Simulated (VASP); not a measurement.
# InRu2 (F-43m) in VASP: relaxation of cell and atoms with PBE

Aim: the relaxation of cell and atoms of InRu2 with PBE.

Everything below comes from runs of VASP 6.6.1. Logs are shortened: lines on timing, memory, paths and dates and some standing lists are left out, and cuts for length are marked.

### Step 1. The cell of the first run

It takes space group F-43m (No. 216, cubic). Conventional cell: a = 6.065 Å, b = 6.065 Å, c = 6.065 Å, α = 90.00°, β = 90.00°, γ = 90.00°. Within 3.5 Å of In (site symmetry -43m) lie 10 Ru at 2.63 to 3.03 Å. Ru (site symmetry -43m) has 4 In at 2.63 Å and 4 Ru at 2.63 Å within 3.5 Å. Within 3.5 Å of Ru (site symmetry -43m) lie 4 Ru at 2.63 Å and 6 In at 3.03 Å.

The cell was generated, and may not be a known phase.

### Step 2. Relaxation of cell and atoms, PBE

The input, INCAR:

```
SYSTEM = InRu2
ALGO = Fast ; EDIFF = 1E-6
EDIFFG = -0.01 ; ENCUT = 600
GGA = PE ; IBRION = 2
ISIF = 3 ; ISMEAR = 0
LASPH = .TRUE. ; LCHARG = .FALSE.
LREAL = .FALSE. ; LWAVE = .FALSE.
NELM = 80 ; NSW = 100
PREC = Accurate ; SIGMA = 0.1
```

The input, KPOINTS:

```
k-points
0
G
  14 14 14
  0 0 0
```

The input, POSCAR:

```
InRu2
1.0
    0.0000000000      3.0324961252      3.0324961252
    3.0324961252      0.0000000000      3.0324961252
    3.0324961252      3.0324961252      0.0000000000
In Ru
1 2
Direct
    0.0000000000      0.0000000000      0.0000000000
    0.2500000000      0.2500000000      0.2500000000
    0.5000000000      0.5000000000      0.5000000000
```

Potentials or basis: VASP PAW PBE potentials, release 64 (In_d, Ru_pv).

On the command line:

```console
$ cat potpaw_PBE.64/In_d/POTCAR potpaw_PBE.64/Ru_pv/POTCAR > POTCAR
$ mpirun -np 1 vasp_std > vasp.out
```

OUTCAR:

```text
SYSTEM = InRu2
   EDIFF = 1E-6
   EDIFFG = -0.01
   ENCUT = 600
   GGA = PE
   IBRION = 2
   ISIF = 3
   ISMEAR = 0
   LASPH = .TRUE.
   LREAL = .FALSE.
   NELM = 80
   NSW = 100
   PREC = Accurate

 ion  position               nearest neighbor table
   1  0.000  0.000  0.000-   2 2.63   2 2.63   2 2.63   2 2.63   3 3.03   3 3.03   3 3.03   3 3.03
                             3 3.03   3 3.03
   2  0.250  0.250  0.250-   1 2.63   1 2.63   1 2.63   1 2.63   3 2.63   3 2.63   3 2.63   3 2.63

   3  0.500  0.500  0.500-   2 2.63   2 2.63   2 2.63   2 2.63   1 3.03   1 3.03   1 3.03   1 3.03
                             1 3.03   1 3.03

  LATTYP: Found a face centered cubic cell.
 ALAT       =     6.0649922504

  Lattice vectors:

 A1 = (   0.0000000000,   3.0324961252,   3.0324961252)
 A2 = (   3.0324961252,   0.0000000000,   3.0324961252)
 A3 = (   3.0324961252,   3.0324961252,   0.0000000000)

Analysis of symmetry for initial positions (statically):
=====================================================================
 Subroutine PRICEL returns:
 Original cell was already a primitive cell.

 Routine SETGRP: Setting up the symmetry group for a
 face centered cubic supercell.

 Subroutine GETGRP returns: Found 24 space group operations
 (whereof 24 operations were pure point group operations)
 out of a pool of 48 trial point group operations.

The static configuration has the point symmetry T_d .

Analysis of symmetry for dynamics (positions and initial velocities):
=====================================================================
 Subroutine PRICEL returns:
 Original cell was already a primitive cell.

 Routine SETGRP: Setting up the symmetry group for a
 face centered cubic supercell.

 Subroutine GETGRP returns: Found 24 space group operations
 (whereof 24 operations were pure point group operations)
 out of a pool of 48 trial point group operations.

The dynamic configuration has the point symmetry T_d .

 Subroutine INISYM returns: Found 24 space group operations
 (whereof 24 operations are pure point group operations),
 and found     1 'primitive' translations

----------------------------------------------------------------------------------------

                                     Primitive cell

  volume of cell :      55.7739

  direct lattice vectors                    reciprocal lattice vectors
     0.000000000  3.032496125  3.032496125    -0.164880672  0.164880672  0.164880672
     3.032496125  0.000000000  3.032496125     0.164880672 -0.164880672  0.164880672
     3.032496125  3.032496125  0.000000000     0.164880672  0.164880672 -0.164880672

  length of vectors
     4.288597148  4.288597148  4.288597148     0.285581702  0.285581702  0.285581702

  position of ions in fractional coordinates (direct lattice)
     0.000000000  0.000000000  0.000000000
     0.250000000  0.250000000  0.250000000
     0.500000000  0.500000000  0.500000000

  ion indices of the primitive-cell ions
   primitive index   ion index
                 1           1
                 2           2
                 3           3

----------------------------------------------------------------------------------------

 KPOINTS: k-points

Automatic generation of k-mesh.
 Grid dimensions read from file:
 generate k-points for:   14   14   14

 Generating k-lattice:

  Cartesian coordinates                     Fractional coordinates (reciprocal lattice)
    -0.011777191  0.011777191  0.011777191     0.071428571  0.000000000  0.000000000
     0.011777191 -0.011777191  0.011777191     0.000000000  0.071428571  0.000000000
     0.011777191  0.011777191 -0.011777191     0.000000000  0.000000000  0.071428571

  Length of vectors
     0.020398693  0.020398693  0.020398693

  Shift w.r.t. Gamma in fractional coordinates (k-lattice)
     0.000000000  0.000000000  0.000000000

 Subroutine IBZKPT returns following result:
 ===========================================

 Found    104 irreducible k-points:

 Following reciprocal coordinates:
            Coordinates               Weight
  0.000000  0.000000  0.000000      1.000000
  0.071429  0.000000  0.000000      8.000000
  0.142857  0.000000  0.000000      8.000000
  0.214286  0.000000  0.000000      8.000000
  0.285714  0.000000  0.000000      8.000000
  0.357143  0.000000  0.000000      8.000000
[... 16 lines left out ...]
  0.214286  0.142857  0.000000     24.000000
  0.285714  0.142857  0.000000     24.000000
 [... further k-points ...]
   k-points           NKPTS =    104   k-points in BZ     NKDIM =    104   number of bands    NBANDS=     24
   number of dos      NEDOS =    301   number of ions     NIONS =      3
   total plane-waves  NPLWV =  46656
   dimension x,y,z NGX =    36 NGY =   36 NGZ =   36
   dimension x,y,z NGXF=    72 NGYF=   72 NGZF=   72
   ions per type =               1   2
   NGX,Y,Z   is equivalent  to a cutoff of  13.96, 13.96, 13.96 a.u.
   NGXF,Y,Z  is equivalent  to a cutoff of  27.91, 27.91, 27.91 a.u.
 SYSTEM =  InRu2
   PREC   = accura    normal or accurate (medium, high low for compatibility)
   ISTART =      0    job   : 0-new  1-cont  2-samecut
   ICHARG =      2    charge: 1-file 2-atom 10-const
   ISPIN  =      1    spin polarized calculation?
   LNONCOLLINEAR =      F non collinear calculations
   LSORBIT =      F    spin-orbit coupling
   LASPH  =      T    aspherical Exc in radial PAW
   ENCUT  =  600.0 eV  44.10 Ry    6.64 a.u.   8.57  8.57  8.57*2*pi/ulx,y,z
   NELM   =     80;   NELMIN=  2; NELMDL= -5     # of ELM steps
   EDIFF  = 0.1E-05   stopping-criterion for ELM
   LREAL  =      F    real-space projection
   EDIFFG = -.1E-01   stopping-criterion for IOM
   NSW    =    100    number of steps for IOM
   IBRION =      2    ionic relax: 0-MD 1-quasi-New 2-CG
   NFREE  =      1    steps in history (QN), initial steepest desc. (CG)
   ISIF   =      3    stress and relaxation
   ISYM   =      2    0-nonsym 1-usesym 2-fastsym
   POTIM  = 0.5000    time-step for ionic-motion
   TEBEG  =    0.0;   TEEND  =   0.0 temperature during run
   PSTRESS=    0.0 pullay stress
   NELECT =      41.0000    total number of electrons
   NUPDOWN=      -1.0000    fix difference up-down
   EMIN   =  10.00;   EMAX   =-10.00  energy-range for DOS
   EFERMI =   0.00;   METHOD = LEGACY
   ISMEAR =     0;   SIGMA  =   0.10  broadening in eV -4-tet -1-fermi 0-gaus
   EFERMI_NEDOS =   21; number of points for ismear=-14 and -15
   IALGO  =     68    algorithm
   IMIX   =      4    mixing-type and parameters
     AMIX     =   0.40;   BMIX     =  1.00
     AMIX_MAG =   1.60;   BMIX_MAG =  1.00
  volume/ion in A,a.u.               =      18.59       125.46
  Fermi-wavevector in a.u.,A,eV,Ry     =   1.477494  2.792060 29.701381  2.182990
  Thomas-Fermi vector in A             =   2.591892
   LORBIT       =      0    0 simple, 1 ext, 2 COOP (PROOUT), +10 PAW based schemes
   GGA     = PE    functional components
   LHFCALC =     F    Hartree Fock is set to
   AEXX    =    0.0000 exact exchange contribution
   IVDW    =     0    specifies the selected vdW correction
   LEPSILON=     F    determine dielectric tensor
   LRPA    =     F    only Hartree local field effects (RPA)
 conjugate gradient relaxation of ions
 non-spin polarized calculation
 RMM-DIIS sequential band-by-band and
 Gauss-broadening in eV      SIGMA  =   0.10
  energy-cutoff  :      600.00
  volume of cell :       55.77
 maximum number of plane-waves:      1877
 NGX is ok and might be reduce to    36

 number of electron      41.0000002 magnetization

 Free energy of the ion-electron system (eV)
  ---------------------------------------------------
  ext. energy  EPLUGINS =         0.00000000
  ---------------------------------------------------
  free energy    TOTEN  =       -19.60039288 eV

  energy without entropy =      -19.58407998  energy(sigma->0) =      -19.59223643

 E-fermi :   9.1080     XC(G=0): -11.9212

 val. band max:        9.1001838934   @ k =  -0.4286   0.1429   0.0000
 cond. band min:       9.1104630390   @ k =  -0.3571   0.4286   0.2143
 fundamental gap:      0.0102791456
 Fermi energy:         9.1080042691

 k-point     1 :       0.0000    0.0000    0.0000
  band No.  band energies     occupation
      1     -33.6828      2.00000
      2     -33.6828      2.00000
      3     -33.6828      2.00000
      4     -33.3029      2.00000
      5     -33.3029      2.00000
      6     -33.3029      2.00000
[... 16 lines left out ...]
     23      15.4597      0.00000
     24      15.6391      0.00000

 k-point     2 :       0.0714    0.0000    0.0000
  band No.  band energies     occupation
      1     -33.6846      2.00000
      2     -33.6846      2.00000
      3     -33.6823      2.00000
      4     -33.3036      2.00000
      5     -33.3010      2.00000
      6     -33.3010      2.00000
[... 16 lines left out ...]
     23      14.7879      0.00000
     24      15.6127      0.00000

 k-point     3 :       0.1429    0.0000    0.0000
  band No.  band energies     occupation
      1     -33.6897      2.00000
      2     -33.6897      2.00000
      3     -33.6809      2.00000
      4     -33.3058      2.00000
      5     -33.2959      2.00000
      6     -33.2959      2.00000
[... 16 lines left out ...]
     23      13.8843      0.00000
     24      15.5099      0.00000
[... 514 lines left out ...]
 k-point    23 :       0.2143    0.1429    0.0000
  band No.  band energies     occupation
      1     -33.7048      2.00000
      2     -33.7047      2.00000
      3     -33.6606      2.00000
      4     -33.3273      2.00000
      5     -33.2807      2.00000
      6     -33.2806      2.00000
[... 16 lines left out ...]
     23      13.5157      0.00000
     24      14.2824      0.00000

 k-point    24 :       0.2857    0.1429    0.0000
  band No.  band energies     occupation
      1     -33.7133      2.00000
      2     -33.7122      2.00000
      3     -33.6539      2.00000
      4     -33.3347      2.00000
      5     -33.2729      2.00000
      6     -33.2724      2.00000
[... 16 lines left out ...]
     23      12.4359      0.00000
     24      13.7688      0.00000

 [... further k-points ...]

------------------------ aborting loop because EDIFF is reached ----------------------------------------

  FORCE on cell =-STRESS in cart. coord.  units (eV):
  Direction    XX          YY          ZZ          XY          YZ          ZX
  --------------------------------------------------------------------------------------
  -------------------------------------------------------------------------------------
  Total        0.0250670      0.0250670      0.0250670     -0.0000000      0.0000000     -0.0000000
  in kB        0.7200818      0.7200818      0.7200818     -0.0000000      0.0000000     -0.0000000
  external PRESSURE =       0.7200818 kB  Pullay stress =       0.0000000 kB

 VOLUME and BASIS-vectors are now :
 -----------------------------------------------------------------------------
  energy-cutoff  :      600.00
  volume of cell :       55.77
      direct lattice vectors                 reciprocal lattice vectors
     0.000000000  3.032496125  3.032496125    -0.164880672  0.164880672  0.164880672
     3.032496125  0.000000000  3.032496125     0.164880672 -0.164880672  0.164880672
     3.032496125  3.032496125  0.000000000     0.164880672  0.164880672 -0.164880672

 POSITION                                       TOTAL-FORCE (eV/Angst)
 -----------------------------------------------------------------------------------
      0.00000      0.00000      0.00000         0.000000      0.000000      0.000000
      1.51625      1.51625      1.51625        -0.000000     -0.000000     -0.000000
      3.03250      3.03250      3.03250         0.000000      0.000000      0.000000
 -----------------------------------------------------------------------------------
    total drift:                                0.000000      0.000000      0.000000

  FREE ENERGIE OF THE ION-ELECTRON SYSTEM (eV)
  ---------------------------------------------------
  free  energy   TOTEN  =       -19.6003928755 eV

  energy  without entropy=      -19.5840799828  energy(sigma->0) =      -19.59223643

 reached required accuracy - stopping structural energy minimisation
```

Run time: 4.3 min. Hardware: 1 thread of Intel Xeon Platinum 8275CL at 3.00GHz (Skylake/Cascade Lake), shared host; peak memory 0.32 GiB.

Results:

| Quantity | Value |
| --- | --- |
| Free energy | -19.6004 eV |
| Pressure after relaxing | 0.1 GPa |
| Band gap on the k mesh | zero (an odd number of electrons rules out a gap without spin polarisation) |

Final structure:
```
In Ru
1.0
     0.00000    3.03250    3.03250
     3.03250    0.00000    3.03250
     3.03250    3.03250    0.00000
In Ru
1 2
Direct
  0.00000 0.00000 0.00000
  0.25000 0.25000 0.25000
  0.50000 0.50000 0.50000
```

Caveat: the relaxation stopped at its first step, so nothing moved; spin-orbit coupling is left out, which moves the levels of the heavy elements.
